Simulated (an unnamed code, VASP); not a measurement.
**Ba4As in VASP and in the unnamed code**

```
CELL_PARAMETERS angstrom
7.92770 0.00000 0.00000
-3.96385 6.86559 0.00000
0.00000 0.00000 7.11931
ATOMIC_POSITIONS crystal
Ba 0.33333 0.66667 0.30553
Ba 0.66667 0.33333 0.69447
Ba 0.66667 0.33333 0.30553
Ba 0.33333 0.66667 0.69447
As 0.00000 0.00000 0.00000
```

Alike in both runs: functional r2SCAN; dispersion rVV10; k mesh 3 × 3 × 3; occupations gaussian, width 0.01 eV; no spin polarisation.

|  | VASP | unnamed code |
| --- | --- | --- |
| version | VASP 6.6.1 | unnamed code |
| potentials or method | VASP PAW PBE potentials, release 64 (Ba_sv, As_d) | unnamed-code PAW |
| plane-wave cutoff (eV) | 560 | 500 |
| valence electrons in the cell | 55 | 55 |
| task | single point | density of states |

VASP gave:

| Item | Value |
| --- | --- |
| gap on the k mesh at the Fermi level (eV) | none |
| pressure (GPa) | 0.4 |
| traceless stress, the component that is largest in VASP (GPa) | 9.25 |
| rms of the force components (eV/Å) | 2.427 |

Problem. Estimate the unnamed code's values.

Solution. gap on the k mesh at the Fermi level (eV): none; pressure (GPa): -0.2; traceless stress, the component that is largest in VASP (GPa): 8.34; rms of the force components (eV/Å): 2.056.

VASP's potentials were made for PBE, not for r2SCAN. Atom by atom the forces differ by 0.372 eV/Å (rms over components). A gap of «none» marks a metal or a gap that the smearing closes.

Spin-orbit coupling is off throughout.

Time and hardware:

|  | VASP | unnamed code |
| --- | --- | --- |
| wall time | not given | 34 s |
| run on | 1 core | 2 threads |
| processor | Intel Xeon Platinum 8488C (Sapphire Rapids) | Intel Xeon 6975P-C (Granite Rapids) |
| launch command | `mpirun -np 1 vasp_std > vasp.out` | `dft run input.yaml --threads 2 --pin off --max-ram 5120MiB --backend cpu --events-out ev --progress --plain --runs-dir out` |

Each time is that of a single run on a host shared with other jobs, which can slow it. A run may also have computed things that aren't shown. The unnamed code was a development build. These times show the scale of the cost.
